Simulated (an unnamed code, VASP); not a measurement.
## Two plane-wave programs on Co

Contents of INCAR:

```
PREC = Accurate ; ENCUT = 520
EDIFF = 1E-6 ; ISMEAR = -1
SIGMA = 0.3 ; LREAL = F
LASPH = T ; NELM = 150
ALGO = Normal ; ISIF = 2
LWAVE = F ; LCHARG = F
ISPIN = 2 ; MAGMOM = 3.2 3.2
LORBIT = 11 ; LMAXMIX = 4
GGA = RE ; NBANDS = 20
```

Contents of KPOINTS:

```
regular mesh
0
Gamma
  13 13 7
```

POSCAR

```
Co
1.0
    2.5685800767      0.0000000000      0.0000000000
   -1.2842900384      2.2244554983      0.0000000000
    0.0000000000      0.0000000000      4.1692047756
Co
2
Direct
    0.3333333333      0.6666666667      0.2500000000
    0.6666666667      0.3333333333      0.7500000000
```

Input for the unnamed code:

```yaml
crystal:
  lattice:
    - [2.5685800767215508, 0.0, 0.0]
    - [-1.2842900383607754, 2.2244554982686044, 0.0]
    - [0.0, 0.0, 4.169204775563946]
  atoms:
    - { symbol: Co, position: [0.3333333333333333, 0.6666666666666666, 0.25], spin: 3.2 }
    - { symbol: Co, position: [0.6666666666666666, 0.3333333333333333, 0.75], spin: 3.2 }
basis:
  ecutwfc: 630.0
  xc_grid: 3
kpoints:
  mp_grid:
    grid: [13, 13, 7]
hamiltonian:
  xc: revpbe
magnetization:
  spin_polarized: true
scf:
  n_extra_bands: 12
  occupations:
    method: fermi_dirac
    width: 0.3
```

Alike in both runs: task single point; functional revPBE; k mesh 13 × 13 × 7; occupations fermi-dirac, width 0.3 eV; collinear spin.

```csv
,VASP,unnamed code
version,VASP 6.6.1,unnamed code
potentials or method,"VASP PAW PBE potentials, release 64 (Co), cutoff 520 eV","plane waves, PAW"
valence electrons in the cell,18,34
```

|  | VASP | unnamed code | unnamed code less VASP |
| --- | --- | --- | --- |
| net moment per atom (μB) | 1.57 | 1.58 | +0.014 |
| size of the moment on the site where the two differ most (μB) | 1.60 | 1.65 | +0.055 |

VASP's potentials were made for PBE, not for revPBE. Site moments also hang on the region over which each program counts them. The functional is the same, so the differences come from potentials, cutoffs and numerics. VASP's potentials hold 18 valence electrons a cell and the unnamed code's 34, so a difference there can come from the potentials and not from the codes. The unnamed code's warnings: given moment on shells.
